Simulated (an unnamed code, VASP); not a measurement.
# B4AsN3 in VASP and in the unnamed code

POSCAR

```
B4AsN3
1.0
   -1.9747851057      1.9747851057      3.9215573684
    1.9747851057     -1.9747851057      3.9215573684
    1.9747851057      1.9747851057     -3.9215573684
N B As
3 4 1
Direct
    0.2500000000      0.7500000000      0.5000000000
    0.5000000000      0.5000000000      0.0000000000
    0.7500000000      0.2500000000      0.5000000000
    0.8533537119      0.4188893873      0.0000000000
    0.1466462881      0.1466462881      0.5655356754
    0.4188893873      0.8533537119      0.0000000000
    0.5811106127      0.5811106127      0.4344643246
    0.0000000000      0.0000000000      0.0000000000
```

Contents of INCAR.step1:

```
SYSTEM = B4AsN3
PREC     = Accurate       ! precision mode
ENCUT    = 520            ! plane-wave cutoff, eV
ISMEAR   = 0              ! smearing method
SIGMA    = 0.01           ! smearing width, eV
LREAL    = .False.        ! projectors in reciprocal space
LASPH    = .True.         ! aspherical terms in the spheres
NELM     = 80             ! most SCF steps
NBANDS   = 26             ! bands
GGA      = PE             ! functional
ALGO     = Normal         ! electronic algorithm
EDIFF    = 1E-4           ! SCF threshold, eV
LWAVE    = .True.         ! write WAVECAR
LCHARG   = .False.        ! write CHGCAR
```

The input INCAR.step2:

```
SYSTEM = B4AsN3
PREC     = Accurate       ! precision mode
ENCUT    = 520            ! plane-wave cutoff, eV
EDIFF    = 1E-6           ! SCF threshold, eV
ISMEAR   = 0              ! smearing method
SIGMA    = 0.01           ! smearing width, eV
LREAL    = .False.        ! projectors in reciprocal space
LASPH    = .True.         ! aspherical terms in the spheres
NELM     = 80             ! most SCF steps
ALGO     = Normal         ! electronic algorithm
ISIF     = 2              ! what is computed and relaxed
LWAVE    = .False.        ! write WAVECAR
LCHARG   = .False.        ! write CHGCAR
METAGGA  = R2SCAN         ! meta-GGA
LMIXTAU  = .True.       
NBANDS   = 26             ! bands
ISTART   = 1
```

The input KPOINTS:

```
Automatic mesh
0
Gamma
  10 10 10
  0 0 0
```

Input for the unnamed code:

```yaml
crystal:
  lattice:
    - [-1.9747851057, 1.9747851057, 3.9215573684]
    - [1.9747851057, -1.9747851057, 3.9215573684]
    - [1.9747851057, 1.9747851057, -3.9215573684]
  atoms:
    - { symbol: "N", position: [0.25, 0.75, 0.5] }
    - { symbol: B, position: [0.8533537119, 0.4188893873, 0.0] }
    - { symbol: "N", position: [0.5, 0.5, 0.0] }
    - { symbol: B, position: [0.1466462881, 0.1466462881, 0.5655356754] }
    - { symbol: "N", position: [0.75, 0.25, 0.5] }
    - { symbol: B, position: [0.4188893873, 0.8533537119, 0.0] }
    - { symbol: As, position: [0.0, 0.0, 0.0] }
    - { symbol: B, position: [0.5811106127, 0.5811106127, 0.4344643246] }
kpoints:
  mp_grid: { grid: [10, 10, 10] }
  band_path:
    path:
      - [0.0, 0.0, 0.0]
      - [0.0, 0.0, 0.5]
      - [0.25, 0.25, 0.25]
      - [0.0, 0.5, 0.0]
      - [0.5, 0.5, -0.5]
      - [0.3133961011, 0.6866038989, -0.3133961011]
      - [-0.3133961011, 0.3133961011, 0.3133961011]
      - [-0.1267922022, 0.1267922022, 0.5]
      - [0.5, 0.5, -0.1267922022]
    npoints: 1
hamiltonian:
  xc: r2scan
scf:
  occupations: { method: fixed }
  n_extra_bands: 6
output:
  forces: true
  stress: true
  eigenvalues: true
  write_density: true
  write_potential: true
  elf: true
  volumetric_format: npy
```

Alike in both runs: task single point; functional r2SCAN; k mesh 10 × 10 × 10; no spin polarisation.

|  | VASP | unnamed code |
| --- | --- | --- |
| version | VASP 6.6.1 | unnamed code |
| potentials or method | VASP PAW PBE potentials, release 64 (N, B, As) | plane waves, PAW |
| plane-wave cutoff (eV) | 520 | 500 |
| occupations | gaussian, width 0.01 eV | fixed |
| valence electrons in the cell | 32 | 42 |

|  | VASP | unnamed code | unnamed code less VASP |
| --- | --- | --- | --- |
| gap on the k mesh at the Fermi level (eV) | 2.24 | 2.25 | +0.013 |
| pressure (GPa) | 1.1 | 0.0 | -1.11 |
| rms of the force components (eV/Å) | 0.034 | 0.001 | -0.0329 |

VASP's potentials were made for PBE, not for r2SCAN. VASP's potentials hold 32 valence electrons a cell and the unnamed code's 42, so a difference there can come from the potentials and not from the codes.

Cost of the runs:

|  | VASP | unnamed code |
| --- | --- | --- |
| wall time | not given | 12 s |
| run on | 1 core | 4 threads |
| processor | Intel Xeon 8259CL | Arm Neoverse V2 |
| launch command | `mpirun -np 1 vasp_std > vasp.out` | `dft run input.yaml --threads 4 --pin off --max-ram 6451MiB --backend cpu --events-out ev --progress --plain --runs-dir out` |

Each time is that of a single run on a shared host, so it is rough. A time includes anything else that the run computed. The unnamed code was a development build. These times show the scale of the cost.
